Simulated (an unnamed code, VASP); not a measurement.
**Two plane-wave programs on InP**

```
In P
1.0
     0.00000    2.75025    2.75025
     2.75025    0.00000    2.75025
     2.75025    2.75025    0.00000
In P
1 1
Direct
  0.00000 0.00000 0.00000
  0.50000 0.50000 0.50000
```

Alike in both runs: task single point; functional HSE06; k mesh 6 × 6 × 6; occupations fermi-dirac, width 0.05 eV; no spin polarisation.

|  | VASP | unnamed code |
| --- | --- | --- |
| version | VASP 6.6.1 | unnamed code |
| potentials or method | VASP PAW PBE potentials, release 64 (In_d, P) | unnamed-code PAW |
| plane-wave cutoff (eV) | 520 | 420 |
| valence electrons in the cell | 18 | 18 |

```csv
,VASP,unnamed code,unnamed code less VASP
gap on the k mesh at the Fermi level (eV),none,none,-
pressure (GPa),-0.6,-0.5,+0.15
```

A gap of «none» marks a metal or a gap that the smearing closes.

Time and hardware:

|  | VASP | unnamed code |
| --- | --- | --- |
| wall time | not given | 15 s |
| run on | 1 core | 2 threads |
| processor | Intel Xeon 8259CL | AMD EPYC 7R13 (Zen 3) |
| GPUs | none | 1 NVIDIA H100 GPU |
| launch command | `mpirun -np 1 vasp_std > vasp.out` | not recorded |

Each time is that of a single run on a host shared with other jobs, which can slow it. A run may also have computed things that aren't shown. The unnamed code was a development build. These times show the scale of the cost.
